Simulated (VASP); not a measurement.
Set up this calculation in VASP 6.6.1, as the native input.

* Task: single point
* Functional: r2SCAN
* Potentials or basis: VASP PAW PBE potentials, release 64 (Mo_sv, S)
* Cutoff: 520 eV
* k mesh: 12 × 12 × 1
* Occupations: gaussian, width 0.05 eV
* Spin: no spin polarisation
* Dipole correction: no
* Further INCAR settings: ALGO = Normal; EDIFF = 1e-06; NBANDS = 49

MoS2, a slab with vacuum:

```
CELL_PARAMETERS angstrom
3.18427 0.00000 0.00000
-1.59214 2.75766 0.05171
0.00000 0.53285 28.41881
ATOMIC_POSITIONS crystal
Mo 0.66667 0.33333 0.00000
Mo 0.33333 0.66667 0.77144
Mo 0.33333 0.66667 0.22856
S 0.33333 0.66667 0.05464
S 0.66667 0.33333 0.82608
S 0.66667 0.33333 0.28318
S 0.33333 0.66667 0.94536
S 0.66667 0.33333 0.71682
S 0.66667 0.33333 0.17392
```

This cell differs from its parent crystal: strain +0.0375 x Voigt [0, 0, 0, 1, 0, 0].

The input as run:

POSCAR

```
MoS2
1.0
    3.1842713585      0.0000000000      0.0000000000
   -1.5921356792      2.7576598890      0.0517061229
    0.0000000000      0.5328527635     28.4188140530
Mo S
3 6
Direct
    0.6666666667      0.3333333333      0.0000000000
    0.3333333333      0.6666666667      0.7714360451
    0.3333333333      0.6666666667      0.2285639549
    0.3333333333      0.6666666667      0.0546374042
    0.6666666667      0.3333333333      0.8260779181
    0.6666666667      0.3333333333      0.2831796040
    0.3333333333      0.6666666667      0.9453625958
    0.6666666667      0.3333333333      0.7168203960
    0.6666666667      0.3333333333      0.1739220819
```

INCAR.step1

```
SYSTEM = MoS2
PREC = Accurate
ENCUT = 520
ISMEAR = 0
SIGMA = 0.05
LREAL = .False.
LASPH = .True.
NELM = 60
NBANDS = 49
GGA = PE
ALGO = Normal
EDIFF = 1E-4
LWAVE = .True.
LCHARG = .False.
```

INCAR.step2

```
SYSTEM = MoS2
PREC = Accurate
ENCUT = 520
EDIFF = 1E-6
ISMEAR = 0
SIGMA = 0.05
LREAL = .False.
LASPH = .True.
NELM = 60
ALGO = Normal
ISIF = 2
LWAVE = .False.
LCHARG = .True.
METAGGA = R2SCAN
LMIXTAU = .True.
LELF = .True.
LVHAR = .True.
NBANDS = 49
ISTART = 1
```

KPOINTS

```
regular mesh
0
Gamma
  12 12 1
  0 0 0
```

Potentials or basis: VASP PAW PBE potentials, release 64 (Mo_sv, S).

Launch:

```sh
$ cat potpaw_PBE.64/Mo_sv/POTCAR potpaw_PBE.64/S/POTCAR > POTCAR
$ cp INCAR.step1 INCAR
$ mpirun -np 1 vasp_std > vasp.out
$ cp INCAR.step2 INCAR
$ mpirun -np 1 vasp_std > vasp.out
```

It gave:

| Item | Value |
| --- | --- |
| Largest force | 0.579 eV/Å |
| Band gap on the k mesh | 1.26 eV (least direct gap 1.73 eV) |

Caveat: the cell differs from its parent crystal (strain +0.0375 x Voigt [0, 0, 0, 1, 0, 0]); there is no dipole correction, which matters where the two faces differ; the PAW data sets were made with another functional, which shifts forces and pressure a little.

It took 77 min on 1 thread of Oxide Virtual Turin-like Processor (shared host), peak memory 0.6 GiB.
